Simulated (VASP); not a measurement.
# Cs2RhC (P4/mmm) in VASP: single point with PBE

Aim: the single point of Cs2RhC with PBE.

All numbers are computed with VASP 6.6.1; they aren't measurements. Logs are shortened: lines on timing, memory, paths and dates and some standing lists are left out, and cuts for length are marked.

## Step 1: The cell of the first run

Symmetry: P4/mmm, No. 123, tetragonal system. The conventional cell has a = 3.453 Å, b = 3.453 Å, c = 9.195 Å, α = 90.00°, β = 90.00°, γ = 90.00°. Within 4.2 Å of Cs (site symmetry 4mm) lie 4 C at 3.21 Å and 5 Cs at 3.45 to 4.17 Å and 4 Rh at 3.50 Å. Rh (site symmetry 4/mmm) has 4 Rh at 3.45 Å and 8 Cs at 3.50 Å and 2 C at 4.60 Å within 4.6 Å. C (site symmetry 4/mmm) has 8 Cs at 3.21 Å and 4 C at 3.45 Å within 4.2 Å.

The cell was built from a structure type or drawn by symmetry, and may not be a known phase.

## Step 2: Single point, PBE

Contents of INCAR:

```
SYSTEM = Cs2RhC
  PREC = Accurate
  ENCUT = 520
  EDIFF = 1E-6
  ISMEAR = 0
  SIGMA = 0.1
  LREAL = .False.
  LASPH = .True.
  NELM = 100
  ALGO = Fast
  ISIF = 2
  LWAVE = .False.
  LCHARG = .False.
  GGA = PE
  NBANDS = 26
```

Contents of KPOINTS:

```
Automatic mesh
0
Gamma
  12 12 6
  0 0 0
```

Contents of POSCAR:

```
Cs2RhC
1.0
    3.4531002651      0.0000000000      0.0000000000
    0.0000000000      3.4531002651      0.0000000000
    0.0000000000      0.0000000000      9.1948734730
Cs Rh C
2 1 1
Direct
    0.5000000000      0.5000000000      0.2729963397
    0.5000000000      0.5000000000      0.7270036603
    0.0000000000      0.0000000000      0.0000000000
    0.0000000000      0.0000000000      0.5000000000
```

Potentials or basis: VASP PAW PBE potentials, release 64 (Cs_sv, Rh_pv, C).

Started as:

```console
> cat potpaw_PBE.64/Cs_sv/POTCAR potpaw_PBE.64/Rh_pv/POTCAR potpaw_PBE.64/C/POTCAR > POTCAR
> mpirun -np 1 vasp_std > vasp.out
```

OUTCAR:

```text
SYSTEM = Cs2RhC
   PREC = Accurate
   ENCUT = 520
   EDIFF = 1E-6
   ISMEAR = 0
   LREAL = .False.
   LASPH = .True.
   NELM = 100
   ISIF = 2
   GGA = PE

 ion  position               nearest neighbor table
   1  0.500  0.500  0.273-
   2  0.500  0.500  0.727-
   3  0.000  0.000  0.000-
   4  0.000  0.000  0.500-

  LATTYP: Found a simple tetragonal cell.
 ALAT       =     3.4531002651
 C/A-ratio  =     2.6627878622

  Lattice vectors:

 A1 = (   3.4531002651,   0.0000000000,   0.0000000000)
 A2 = (   0.0000000000,   3.4531002651,   0.0000000000)
 A3 = (   0.0000000000,   0.0000000000,   9.1948734730)

Analysis of symmetry for initial positions (statically):
=====================================================================
 Subroutine PRICEL returns:
 Original cell was already a primitive cell.

 Routine SETGRP: Setting up the symmetry group for a
 simple tetragonal supercell.

 Subroutine GETGRP returns: Found 16 space group operations
 (whereof 16 operations were pure point group operations)
 out of a pool of 16 trial point group operations.

The static configuration has the point symmetry D_4h.

Analysis of symmetry for dynamics (positions and initial velocities):
=====================================================================
 Subroutine PRICEL returns:
 Original cell was already a primitive cell.

 Routine SETGRP: Setting up the symmetry group for a
 simple tetragonal supercell.

 Subroutine GETGRP returns: Found 16 space group operations
 (whereof 16 operations were pure point group operations)
 out of a pool of 16 trial point group operations.

The dynamic configuration has the point symmetry D_4h.

 Subroutine INISYM returns: Found 16 space group operations
 (whereof 16 operations are pure point group operations),
 and found     1 'primitive' translations

----------------------------------------------------------------------------------------

                                     Primitive cell

  volume of cell :     109.6388

  direct lattice vectors                    reciprocal lattice vectors
     3.453100265  0.000000000  0.000000000     0.289594835  0.000000000  0.000000000
     0.000000000  3.453100265  0.000000000     0.000000000  0.289594835  0.000000000
     0.000000000  0.000000000  9.194873473     0.000000000  0.000000000  0.108756255

  length of vectors
     3.453100265  3.453100265  9.194873473     0.289594835  0.289594835  0.108756255

  position of ions in fractional coordinates (direct lattice)
     0.500000000  0.500000000  0.272996340
     0.500000000  0.500000000  0.727003660
     0.000000000  0.000000000  0.000000000
     0.000000000  0.000000000  0.500000000

  ion indices of the primitive-cell ions
   primitive index   ion index
                 1           1
                 2           2
                 3           3
                 4           4

----------------------------------------------------------------------------------------

 KPOINTS: Automatic mesh

Automatic generation of k-mesh.
 Grid dimensions read from file:
 generate k-points for:   12   12    6

 Generating k-lattice:

  Cartesian coordinates                     Fractional coordinates (reciprocal lattice)
     0.024132903  0.000000000  0.000000000     0.083333333  0.000000000  0.000000000
     0.000000000  0.024132903  0.000000000     0.000000000  0.083333333  0.000000000
     0.000000000  0.000000000  0.018126042     0.000000000  0.000000000  0.166666667

  Length of vectors
     0.024132903  0.024132903  0.018126042

  Shift w.r.t. Gamma in fractional coordinates (k-lattice)
     0.000000000  0.000000000  0.000000000

 Subroutine IBZKPT returns following result:
 ===========================================

 Found    112 irreducible k-points:

 Following reciprocal coordinates:
            Coordinates               Weight
  0.000000  0.000000  0.000000      1.000000
  0.083333  0.000000  0.000000      4.000000
  0.166667  0.000000  0.000000      4.000000
  0.250000  0.000000  0.000000      4.000000
  0.333333  0.000000  0.000000      4.000000
  0.416667  0.000000  0.000000      4.000000
[... 16 lines left out ...]
  0.333333  0.333333  0.000000      4.000000
  0.416667  0.333333  0.000000      8.000000
 [... further k-points ...]
   k-points           NKPTS =    112   k-points in BZ     NKDIM =    112   number of bands    NBANDS=     26
   number of dos      NEDOS =    301   number of ions     NIONS =      4
   total plane-waves  NPLWV =  54880
   dimension x,y,z NGX =    28 NGY =   28 NGZ =   70
   dimension x,y,z NGXF=    56 NGYF=   56 NGZF=  140
   ions per type =               2   1   1
   NGX,Y,Z   is equivalent  to a cutoff of  13.48, 13.48, 12.66 a.u.
   NGXF,Y,Z  is equivalent  to a cutoff of  26.96, 26.96, 25.31 a.u.
 SYSTEM =  Cs2RhC
   PREC   = accura    normal or accurate (medium, high low for compatibility)
   ISTART =      0    job   : 0-new  1-cont  2-samecut
   ICHARG =      2    charge: 1-file 2-atom 10-const
   ISPIN  =      1    spin polarized calculation?
   LNONCOLLINEAR =      F non collinear calculations
   LSORBIT =      F    spin-orbit coupling
   LASPH  =      T    aspherical Exc in radial PAW
   ENCUT  =  520.0 eV  38.22 Ry    6.18 a.u.   6.42  6.42 17.10*2*pi/ulx,y,z
   NELM   =    100;   NELMIN=  2; NELMDL= -5     # of ELM steps
   EDIFF  = 0.1E-05   stopping-criterion for ELM
   LREAL  =      F    real-space projection
   EDIFFG = 0.1E-04   stopping-criterion for IOM
   NSW    =      0    number of steps for IOM
   IBRION =     -1    ionic relax: 0-MD 1-quasi-New 2-CG
   NFREE  =      0    steps in history (QN), initial steepest desc. (CG)
   ISIF   =      2    stress and relaxation
   ISYM   =      2    0-nonsym 1-usesym 2-fastsym
   POTIM  = 0.5000    time-step for ionic-motion
   TEBEG  =    0.0;   TEEND  =   0.0 temperature during run
   PSTRESS=    0.0 pullay stress
   NELECT =      37.0000    total number of electrons
   NUPDOWN=      -1.0000    fix difference up-down
   EMIN   =  10.00;   EMAX   =-10.00  energy-range for DOS
   EFERMI =   0.00;   METHOD = LEGACY
   ISMEAR =     0;   SIGMA  =   0.10  broadening in eV -4-tet -1-fermi 0-gaus
   EFERMI_NEDOS =   21; number of points for ismear=-14 and -15
   IALGO  =     68    algorithm
   IMIX   =      4    mixing-type and parameters
     AMIX     =   0.40;   BMIX     =  1.00
     AMIX_MAG =   1.60;   BMIX_MAG =  1.00
  volume/ion in A,a.u.               =      27.41       184.97
  Fermi-wavevector in a.u.,A,eV,Ry     =   1.139779  2.153870 17.675280  1.299096
  Thomas-Fermi vector in A             =   2.276482
   LORBIT       =      0    0 simple, 1 ext, 2 COOP (PROOUT), +10 PAW based schemes
   GGA     = PE    functional components
   LHFCALC =     F    Hartree Fock is set to
   AEXX    =    0.0000 exact exchange contribution
   IVDW    =     0    specifies the selected vdW correction
   LEPSILON=     F    determine dielectric tensor
   LRPA    =     F    only Hartree local field effects (RPA)
 non-spin polarized calculation
 RMM-DIIS sequential band-by-band and
 Gauss-broadening in eV      SIGMA  =   0.10
  energy-cutoff  :      520.00
  volume of cell :      109.64
 maximum number of plane-waves:      2995
 NGX is ok and might be reduce to    28
   NGX = 13   NGY = 13   NGZ = 35

 number of electron      36.9999992 magnetization

 Free energy of the ion-electron system (eV)
  ---------------------------------------------------
  ext. energy  EPLUGINS =         0.00000000
  ---------------------------------------------------
  free energy    TOTEN  =       -10.10587874 eV

  energy without entropy =      -10.05935689  energy(sigma->0) =      -10.08261781

 E-fermi :   3.1672     XC(G=0):  -9.6541

 val. band max:        3.1577333874   @ k =   0.4167   0.1667   0.3333
 cond. band min:       3.1768823155   @ k =   0.4167   0.0000   0.1667
 fundamental gap:      0.0191489281
 Fermi energy:         3.1672465865

 k-point     1 :       0.0000    0.0000    0.0000
  band No.  band energies     occupation
      1     -41.4690      2.00000
      2     -41.4690      2.00000
      3     -41.2626      2.00000
      4     -18.7745      2.00000
      5     -18.7257      2.00000
      6      -7.0172      2.00000
[... 18 lines left out ...]
     25       6.6043      0.00000
     26       9.0051      0.00000

 k-point     2 :       0.0833    0.0000    0.0000
  band No.  band energies     occupation
      1     -41.4706      2.00000
      2     -41.4689      2.00000
      3     -41.2624      2.00000
      4     -18.7485      2.00000
      5     -18.7005      2.00000
      6      -6.9699      2.00000
[... 18 lines left out ...]
     25       6.8413      0.00000
     26       9.0710      0.00000

 k-point     3 :       0.1667    0.0000    0.0000
  band No.  band energies     occupation
      1     -41.4749      2.00000
      2     -41.4686      2.00000
      3     -41.2621      2.00000
      4     -18.6760      2.00000
      5     -18.6303      2.00000
      6      -6.8447      2.00000
[... 18 lines left out ...]
     25       7.7633      0.00000
     26       9.3942      0.00000

 k-point     4 :       0.2500    0.0000    0.0000
  band No.  band energies     occupation
      1     -41.4808      2.00000
      2     -41.4681      2.00000
      3     -41.2616      2.00000
      4     -18.5733      2.00000
      5     -18.5312      2.00000
      6      -6.7419      2.00000
[... 18 lines left out ...]
     25       7.9617      0.00000
     26       9.6974      0.00000

 k-point     5 :       0.3333    0.0000    0.0000
  band No.  band energies     occupation
      1     -41.4867      2.00000
      2     -41.4677      2.00000
      3     -41.2610      2.00000
      4     -18.4661      2.00000
      5     -18.4278      2.00000
      6      -6.9529      2.00000
[... 18 lines left out ...]
     25       7.9854      0.00000
     26      10.8254      0.00000

 k-point     6 :       0.4167    0.0000    0.0000
  band No.  band energies     occupation
      1     -41.4910      2.00000
      2     -41.4674      2.00000
      3     -41.2607      2.00000
      4     -18.3843      2.00000
      5     -18.3492      2.00000
      6      -7.2774      2.00000
[... 427 lines left out ...]
 k-point    21 :       0.4167    0.2500    0.0000
  band No.  band energies     occupation
      1     -41.4900      2.00000
      2     -41.4791      2.00000
      3     -41.2597      2.00000
      4     -18.1945      2.00000
      5     -18.1612      2.00000
      6      -6.8826      2.00000
[... 18 lines left out ...]
     25       9.7167      0.00000
     26      10.2317      0.00000

 k-point    22 :       0.5000    0.2500    0.0000
  band No.  band energies     occupation
      1     -41.4916      2.00000
      2     -41.4789      2.00000
      3     -41.2595      2.00000
      4     -18.1649      2.00000
      5     -18.1323      2.00000
      6      -7.0079      2.00000
[... 18 lines left out ...]
     25       9.7669      0.00000
     26       9.7857      0.00000

 k-point    23 :       0.3333    0.3333    0.0000
  band No.  band energies     occupation
      1     -41.4853      2.00000
      2     -41.4852      2.00000
      3     -41.2595      2.00000
      4     -18.1715      2.00000
      5     -18.1378      2.00000
      6      -6.4421      2.00000
[... 18 lines left out ...]
     25       9.4060      0.00000
     26       9.4985      0.00000

 k-point    24 :       0.4167    0.3333    0.0000
  band No.  band energies     occupation
      1     -41.4895      2.00000
      2     -41.4849      2.00000
      3     -41.2592      2.00000
      4     -18.0938      2.00000
      5     -18.0615      2.00000
      6      -6.6388      2.00000
[... 18 lines left out ...]
     25       9.3144      0.00000
     26       9.5843      0.00000

 [... further k-points ...]

------------------------ aborting loop because EDIFF is reached ----------------------------------------

  FORCE on cell =-STRESS in cart. coord.  units (eV):
  Direction    XX          YY          ZZ          XY          YZ          ZX
  --------------------------------------------------------------------------------------
  -------------------------------------------------------------------------------------
  Total        0.2219386      0.2219386      0.1866466      0.0000000     -0.0000000     -0.0000000
  in kB        3.2432419      3.2432419      2.7275109      0.0000000     -0.0000000     -0.0000000
  external PRESSURE =       3.0713316 kB  Pullay stress =       0.0000000 kB

 VOLUME and BASIS-vectors are now :
 -----------------------------------------------------------------------------
  energy-cutoff  :      520.00
  volume of cell :      109.64
      direct lattice vectors                 reciprocal lattice vectors
     3.453100265  0.000000000  0.000000000     0.289594835  0.000000000  0.000000000
     0.000000000  3.453100265  0.000000000     0.000000000  0.289594835  0.000000000
     0.000000000  0.000000000  9.194873473     0.000000000  0.000000000  0.108756255

 POSITION                                       TOTAL-FORCE (eV/Angst)
 -----------------------------------------------------------------------------------
      1.72655      1.72655      2.51017        -0.000000      0.000000      0.011260
      1.72655      1.72655      6.68471         0.000000     -0.000000     -0.011260
      0.00000      0.00000      0.00000        -0.000000     -0.000000      0.000000
      0.00000      0.00000      4.59744        -0.000000     -0.000000      0.000000
 -----------------------------------------------------------------------------------
    total drift:                               -0.000000      0.000000     -0.000000

  FREE ENERGIE OF THE ION-ELECTRON SYSTEM (eV)
  ---------------------------------------------------
  free  energy   TOTEN  =       -10.1058787443 eV

  energy  without entropy=      -10.0593568856  energy(sigma->0) =      -10.08261781
```

Wall time 5.3 min (1 thread of Intel Xeon Platinum 8488C (Sapphire Rapids), shared host); peak memory 0.45 GiB.

What came out:

* Free energy: -10.1059 eV
* Pressure: 0.3 GPa
* Largest force: 0.011 eV/Å
* Band gap on the k mesh: zero (an odd number of electrons rules out a gap without spin polarisation)

Forces on the atoms (eV/Å):
```
Cs   0.000  0.000  0.011
Cs   0.000  0.000 -0.011
Rh   0.000  0.000  0.000
C    0.000  0.000  0.000
```

Levels at points of the mesh, in eV from the Fermi level:
```tsv
k point	band 15	band 16	band 17	band 18	band 19	band 20	band 21	band 22
(0.00, 0.00, 0.00)	-0.62	-0.45	-0.14	-0.14	0.11	0.99	0.99	3.28
(0.50, 0.00, 0.00)	-0.71	-0.40	-0.38	-0.17	-0.14	1.10	1.71	2.33
(0.50, 0.50, 0.00)	-1.04	-1.04	-0.86	-0.86	-0.84	0.51	2.31	3.15
(0.00, 0.00, 0.50)	-1.09	-0.16	-0.16	0.11	0.55	1.02	1.02	2.34
(0.50, 0.00, 0.50)	-0.59	-0.38	-0.24	-0.14	0.21	1.11	1.93	2.06
(0.50, 0.50, 0.50)	-1.38	-1.18	-0.36	-0.36	-0.05	0.51	1.64	2.70
```

Caveat: spin-orbit coupling is left out, which moves the levels of the heavy elements.
